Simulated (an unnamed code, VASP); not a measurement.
# One calculation of CaHf2Pb2, two programs

```
Pb Ca Hf
1.0
     0.00000    4.73208    0.00000
     4.73208    0.00000    0.00000
     2.36604    2.36604   -6.09775
Pb Ca Hf
2 1 2
Direct
  0.38600 0.38600 0.22800
  0.61400 0.61400 0.77200
  0.00000 0.00000 0.00000
  0.75000 0.25000 0.50000
  0.25000 0.75000 0.50000
```

Alike in both runs: task single point; functional r2SCAN; k mesh 8 × 8 × 8; no spin polarisation.

```csv
,VASP,unnamed code
version,VASP 6.6.1,unnamed code
potentials or method,"VASP PAW PBE potentials, release 64 (Pb_d, Ca_sv, Hf_pv)",PAW plane waves
plane-wave cutoff (eV),520,500
occupations,"methfessel-paxton of order 1, width 0.2092 eV","cold, width 0.2092 eV"
valence electrons in the cell,58,90
```

The unnamed code gave:

```
pressure (GPa)                                                : 2.9
traceless stress, the component that is largest in VASP (GPa) : 6.41
rms of the force components (eV/Å)                            : 0.303
```

Question: What did VASP give for the same quantities?

Answer: Pressure (GPa): 2.7; traceless stress, the component that is largest in VASP (GPa): 6.51; rms of the force components (eV/Å): 0.329.

VASP's potentials were made for PBE, not for r2SCAN. Atom by atom the forces differ by 0.026 eV/Å (rms over components). VASP's potentials hold 58 valence electrons a cell and the unnamed code's 90, so a difference there can come from the potentials and not from the codes.

Neither program's run includes spin-orbit coupling.
